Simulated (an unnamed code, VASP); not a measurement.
**One calculation of CuAu3, two programs**

```
Cu Au
1.0
     3.98000    0.00000    0.00000
     0.00000    3.98000    0.00000
     0.00000    0.00000    3.98000
Cu Au
1 3
Cartesian
  0.0000 0.0000 0.0000
  0.0000 1.9900 1.9900
  1.9900 0.0000 1.9900
  1.9900 1.9900 0.0000
```

Alike in both runs: task electric field gradients; functional LDA; k mesh 9 × 9 × 9; occupations fermi-dirac, width 0.05 eV; no spin polarisation.

```csv
,VASP,unnamed code
version,VASP 6.6.1,unnamed code
potentials or method,"VASP PAW LDA potentials, release 64 (Cu_sv_GW, Au_sv_GW)","PAW with the unnamed code's default frozen-core files, scalar-relativistic"
plane-wave cutoff (eV),610,420
valence electrons in the cell,76,76
```

```csv
,VASP,unnamed code,unnamed code less VASP
size of Vzz on the site where it differs most (V/Å²),58.1,47.3,-10.83
```

LDA's correlation is that of Perdew and Zunger in VASP and of Perdew and Wang (1992) in the unnamed code.

Neither program's run includes spin-orbit coupling.

Cost of the runs:

|  | VASP | unnamed code |
| --- | --- | --- |
| wall time | not given | 31 s |
| run on | 1 core | 1 thread |
| processor | Intel Xeon Platinum 8488C (Sapphire Rapids) | Intel Xeon Platinum 8488C (Sapphire Rapids) |
| launch command | `mpirun -np 1 vasp_std > vasp.out` | `dft run input.yaml --threads 1 --pin off --max-ram 4096MiB --backend cpu --events-out ev --progress --plain --runs-dir out` |

Each run was timed once on a host shared with other jobs, which can slow it. A time includes anything else that the run computed. The unnamed code was a development build.
